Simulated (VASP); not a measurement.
Write the native input for VASP 6.6.1 that does the following.

| Item | Value |
| --- | --- |
| Task | single point |
| Functional | PBEsol |
| Potentials or basis | VASP PAW PBE potentials, release 64 (Cl) |
| Cutoff | 500 eV |
| k mesh | 14 × 14 × 8 |
| Occupations | fermi-dirac, width 0.08 eV |
| Spin | no spin polarisation |
| Dipole correction | no |
| Further INCAR settings | ALGO = Normal; EDIFF = 1e-06; NBANDS = 14 |

The structure of Cl lies in POSCAR:

```
Cl
1.0
    3.5492475913      0.0000000000      0.0000000000
   -1.7746237957      3.0737385783      0.0000000000
    0.0000000000      0.0000000000      3.9043912541
Cl
2
Direct
    0.3333333333      0.6666666667      0.2500000000
    0.6666666667      0.3333333333      0.7500000000
```

These files were run (other wordings do the same):

INCAR

```
SYSTEM = Cl
PREC = Accurate ; ENCUT = 500
EDIFF = 1E-6 ; ISMEAR = -1
SIGMA = 0.08 ; LREAL = .False.
LASPH = .True. ; NELM = 120
ALGO = Normal ; ISIF = 2
LWAVE = .False. ; LCHARG = .False.
GGA = PS ; NBANDS = 14
GGA_COMPAT = .False.
```

KPOINTS

```
regular mesh
0
Gamma
  14 14 8
  0 0 0
```

Potentials or basis: VASP PAW PBE potentials, release 64 (Cl).

The run is started by

```sh
$ cat potpaw_PBE.64/Cl/POTCAR > POTCAR
$ mpirun -np 1 vasp_std > vasp.out
```

Results of the run:

```yaml
Pressure: -1.2 GPa
Band_gap_on_the_k_mesh: zero (bands 7 and 8 overlap by 2.04 eV)
```

Caveat: the PAW data sets were made with another functional, which shifts forces and pressure a little.

Run time: 36 s on 1 thread of Intel(R) Xeon(R) Processor (Emerald Rapids) (shared host), peak memory 0.18 GiB.
